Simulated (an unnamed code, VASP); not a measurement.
**One calculation of Ga4TeO, two programs**

The input INCAR:

```
SYSTEM = Ga4TeO
ALGO = Normal
EDIFF = 1E-6
EDIFFG = -0.04
ENCUT = 600
GGA = PE
IBRION = 2
ISIF = 3
ISMEAR = 0
LASPH = .TRUE.
LCHARG = .FALSE.
LREAL = .FALSE.
LWAVE = .FALSE.
NELM = 80
NSW = 90
PREC = Accurate
SIGMA = 0.1
```

Contents of KPOINTS:

```
k-points
0
G
  4 4 4
  0 0 0
```

POSCAR

```
Ga4TeO
1.0
    3.9170944300      0.0000000000      0.0000000000
    0.0000000000      3.9170944300      0.0000000000
    0.0000000000      0.0000000000      6.7931233000
Ga Te O
4 1 1
Direct
    0.0000000000      0.0000000000      0.7185918700
    0.0000000000      0.0000000000      0.2814081300
    0.5000000000      0.0000000000      0.0000000000
    0.0000000000      0.5000000000      0.0000000000
    0.5000000000      0.5000000000      0.5000000000
    0.0000000000      0.0000000000      0.0000000000
```

Input for the unnamed code:

```yaml
crystal:
  lattice:
    - [3.91709443, 0.0, 0.0]
    - [0.0, 3.91709443, 0.0]
    - [0.0, 0.0, 6.7931233]
  atoms:
    - { symbol: Ga, position: [0.0, 0.0, 0.71859187] }
    - { symbol: Ga, position: [0.0, 0.0, 0.28140813] }
    - { symbol: Ga, position: [0.5, 0.0, 0.0] }
    - { symbol: Ga, position: [0.0, 0.5, 0.0] }
    - { symbol: Te, position: [0.5, 0.5, 0.5] }
    - { symbol: O, position: [0.0, 0.0, 0.0] }
basis:
  ecutwfc: 420
kpoints:
  mp_grid: { grid: [4, 4, 4] }
hamiltonian:
  xc: pbe
scf:
  occupations: { method: gaussian, width: 0.1 }
  lower_state_search: "off"
output:
  forces: true
  stress: true
  eigenvalues: true
relax:
  adjacent_minimum: "off"
  f_tol: 0.04
  max_steps: 70
  cell: { stress_tol: 0.4 }
```

Change from the starting cell: species swapped into the AlTlF4 type (P4/mmm, No. 123).

Alike in both runs: task relaxation of cell and atoms; functional PBE; k mesh 4 × 4 × 4; occupations gaussian, width 0.1 eV; no spin polarisation.

|  | VASP | unnamed code |
| --- | --- | --- |
| version | VASP 6.6.1 | unnamed code |
| potentials or method | VASP PAW PBE potentials, release 64 (Ga_d, Te, O) | scalar-relativistic, plane waves, PAW |
| plane-wave cutoff (eV) | 600 | 420 |
| valence electrons in the cell | 64 | 74 |

|  | VASP | unnamed code | unnamed code less VASP |
| --- | --- | --- | --- |
| gap on the k mesh at the Fermi level, each at its own relaxed structure (eV) | none | none | - |
| relaxed volume (Å³/atom) | 24.01 | 24.01 | -0.006 |
| relaxed length of the cell vector where the two differ most in proportion (Å) | 7.287 | 7.322 | +0.0351 |

A gap of «none» marks a metal or a gap that the smearing closes. VASP's potentials hold 64 valence electrons a cell and the unnamed code's 74, so a difference there can come from the potentials and not from the codes.

The k mesh is coarse, so the values compare programs but aren't converged. Neither program's run includes spin-orbit coupling. Noted on VASP's run: the volume moved by over 15 %.

Time and hardware:

|  | unnamed code | VASP |
| --- | --- | --- |
| wall time | 95 s | not given |
| run on | 1 thread | 1 core |
| processor | Arm Neoverse V1 | virtual AMD Turin |
| launch command | `dft run input.yaml --threads 1 --pin off --max-ram 2560MiB --backend cpu --events-out ev --progress --plain --runs-dir out` | `mpirun -np 1 vasp_std > vasp.out` |

Each run was timed once on a host shared with other jobs, which can slow it. The unnamed code's time covers its whole relaxation, of 12 steps. The unnamed code was a development build.
